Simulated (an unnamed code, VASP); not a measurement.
GaN in VASP and in the unnamed code

File INCAR:

```
ALGO = Normal
EDIFF = 1E-6
ENCUT = 600
GGA = PE
GGA_COMPAT = F
ISIF = 2
ISMEAR = 0
LASPH = T
LCHARG = F
LREAL = F
LWAVE = F
NBANDS = 26
NELM = 120
PREC = Accurate
SIGMA = 0.01
```

KPOINTS

```
k-points
0
Gamma
  8 8 5
```

The input POSCAR:

```
GaN
1.0
    3.2183809660      0.0000000000      0.0000000000
   -1.6091904830      2.7871996756      0.0000000000
    0.0000000000      0.0000000000      5.2429781374
Ga N
2 2
Direct
    0.3333333333      0.6666666667      0.0000258568
    0.6666666667      0.3333333333      0.5000258568
    0.3333333333      0.6666666667      0.4753741432
    0.6666666667      0.3333333333      0.9753741432
```

Input for the unnamed code:

```yaml
crystal:
  lattice:
    - [3.218380966, 0.0, 0.0]
    - [-1.609190483, 2.7871996756, 0.0]
    - [0.0, 0.0, 5.2429781374]
  atoms:
    - { symbol: Ga, position: [0.3333333333, 0.6666666667, 2.58568e-05] }
    - { symbol: Ga, position: [0.6666666667, 0.3333333333, 0.5000258568] }
    - { symbol: "N", position: [0.3333333333, 0.6666666667, 0.4753741432] }
    - { symbol: "N", position: [0.6666666667, 0.3333333333, 0.9753741432] }
scf:
  occupations: { method: fixed }
output:
  eigenvalues: true
  polarization: { axes: [b3], string_points: 12 }
hamiltonian:
  xc: pbe
kpoints:
  mp_grid: { grid: [8, 8, 5] }
```

Alike in both runs: task single point; functional PBE; k mesh 8 × 8 × 5; no spin polarisation.

|  | VASP | unnamed code |
| --- | --- | --- |
| version | VASP 6.6.1 | unnamed code |
| potentials or method | VASP PAW PBE potentials, release 64 (Ga_d, N) | scalar-relativistic, plane waves, PAW |
| plane-wave cutoff (eV) | 600 | 420 |
| occupations | gaussian, width 0.01 eV | fixed |
| valence electrons in the cell | 36 | 36 |

```csv
,VASP,unnamed code,unnamed code less VASP
gap on the k mesh at the Fermi level (eV),1.65,1.65,-0.004
least direct gap on the mesh (eV),1.65,1.65,-0.004
```

Time and hardware:

- unnamed code: 24 s of wall time on 1 thread of an Intel Xeon at 2.3 GHz, started by `dft run input.yaml --threads 1 --pin off --max-ram 4096MiB --backend cpu --events-out ev --progress --plain --runs-dir out`.

Each run was timed once on a host shared with other jobs, which can slow it. A run may also have computed things that aren't shown. The unnamed code was a development build.
